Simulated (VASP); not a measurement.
Crystal: TlAgS2.

```xyz
4
Lattice="4.1932 0.0000 0.0000 -2.0966 3.6315 0.0000 0.0000 0.0000 6.8103" Properties=species:S:1:pos:R:3 pbc="T T T"
Ag    0.0000    2.4210   -0.1641
Tl    2.0966    1.2105    3.5650
S     0.0000    2.4210    2.4616
S     2.0966    1.2105    6.0555
```

Base run:

```yaml
Program: VASP 6.6.1
Functional: PBE
Potentials_or_basis: VASP PAW PBE potentials, release 64 (Ag, Tl_d, S)
Cutoff: 500 eV
k_mesh: 6 × 6 × 4
Occupations: fermi-dirac, width 0.02 eV
Spin: no spin polarisation
```

Its results: band gap on the k mesh zero (bands 18 and 19 overlap by 0.31 eV); pressure 1.5 GPa; largest force 0.182 eV/Å.

Question: The run is repeated on the same cell with these changes: functional from PBE to r2SCAN; cutoff from 500 eV to 550 eV. What comes out?

Answer: Band gap on the k mesh zero (bands 18 and 19 overlap by 0.27 eV); pressure -0.1 GPa; largest force 0.018 eV/Å.

Caveats: spin-orbit coupling is left out, which moves the levels of the heavy elements; the PAW data sets were made with another functional, which shifts forces and pressure a little (at least some runs).

Wall times with 4 atoms in the input: PBE single point, 56 s; r2SCAN single point, 5 min. They ran on one MPI rank of Intel Xeon (Emerald Rapids). Launch command: `mpirun -np 1 vasp_std > vasp.out`. Each time covers all that its run computed. The hosts were shared with other jobs.
